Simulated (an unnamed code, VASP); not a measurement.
**One calculation of NaI, two programs**

POSCAR

```
NaI
1.0
    5.4164419447      0.0000000000      0.0000000000
   -2.7082209723      4.6907763222      0.0000000000
    0.0000000000      0.0000000000      6.4622147437
Na I
2 2
Direct
    0.3333333333      0.6666666667      0.2500000000
    0.6666666667      0.3333333333      0.7500000000
    0.6666666667      0.3333333333      0.2500000000
    0.3333333333      0.6666666667      0.7500000000
```

File INCAR.step1:

```
SYSTEM = NaI
ALGO     = Normal         ! electronic algorithm
EDIFF    = 1E-4           ! SCF threshold, eV
ENCUT    = 520            ! plane-wave cutoff, eV
GGA      = PE             ! functional
ISMEAR   = 0              ! smearing method
LASPH    = .TRUE.         ! aspherical terms in the spheres
LCHARG   = .FALSE.        ! write CHGCAR
LREAL    = .FALSE.        ! projectors in reciprocal space
LWAVE    = .TRUE.         ! write WAVECAR
NBANDS   = 22             ! bands
NELM     = 100            ! most SCF steps
PREC     = Accurate       ! precision mode
SIGMA    = 0.01           ! smearing width, eV
```

INCAR.step2

```
SYSTEM = NaI
ALGO     = Normal         ! electronic algorithm
EDIFF    = 1E-6           ! SCF threshold, eV
ENCUT    = 520            ! plane-wave cutoff, eV
ISIF     = 2              ! what is computed and relaxed
ISMEAR   = 0              ! smearing method
ISTART   = 1            
LASPH    = .TRUE.         ! aspherical terms in the spheres
LCHARG   = .TRUE.         ! write CHGCAR
LELF     = .TRUE.         ! ELF
LMIXTAU  = .TRUE.       
LREAL    = .FALSE.        ! projectors in reciprocal space
LVHAR    = .TRUE.       
LWAVE    = .FALSE.        ! write WAVECAR
METAGGA  = R2SCAN         ! meta-GGA
NBANDS   = 22             ! bands
NELM     = 100            ! most SCF steps
PREC     = Accurate       ! precision mode
SIGMA    = 0.01           ! smearing width, eV
```

KPOINTS

```
k-points
0
G
  6 6 4
  0 0 0
```

Input for the unnamed code:

```yaml
crystal:
  lattice:
    - [5.4164419447, 0.0, 0.0]
    - [-2.7082209723, 4.6907763222, 0.0]
    - [0.0, 0.0, 6.4622147437]
  atoms:
    - { symbol: Na, position: [0.3333333333, 0.6666666667, 0.25] }
    - { symbol: Na, position: [0.6666666667, 0.3333333333, 0.75] }
    - { symbol: I, position: [0.6666666667, 0.3333333333, 0.25] }
    - { symbol: I, position: [0.3333333333, 0.6666666667, 0.75] }
kpoints:
  mp_grid: { grid: [6, 6, 4] }
  band_path:
    path:
      - [0.0, 0.0, 0.0]
      - [0.5, 0.0, 0.0]
      - [0.3333333333, 0.3333333333, 0.0]
      - [0.0, 0.0, 0.5]
      - [0.5, 0.0, 0.5]
      - [0.3333333333, 0.3333333333, 0.5]
    npoints: 1
hamiltonian:
  xc: r2scan
scf:
  occupations: { method: fixed }
  n_extra_bands: 5
output:
  forces: true
  stress: true
  eigenvalues: true
```

Alike in both runs: task single point; functional r2SCAN; k mesh 6 × 6 × 4; no spin polarisation.

```csv
,VASP,unnamed code
version,VASP 6.6.1,unnamed code
potentials or method,"VASP PAW PBE potentials, release 64 (Na_pv, I)","plane waves, PAW"
plane-wave cutoff (eV),520,500
occupations,"gaussian, width 0.01 eV",fixed
valence electrons in the cell,28,52
```

VASP gave:

```
gap on the k mesh at the Fermi level (eV) : 4.19
pressure (GPa)                            : -0.1
```

Question: Estimate the unnamed code's values.

Answer: gap on the k mesh at the Fermi level (eV): 4.19; pressure (GPa): 0.0.

VASP's potentials were made for PBE, not for r2SCAN. VASP's potentials hold 28 valence electrons a cell and the unnamed code's 52, so a difference there can come from the potentials and not from the codes.

Spin-orbit coupling is off throughout.
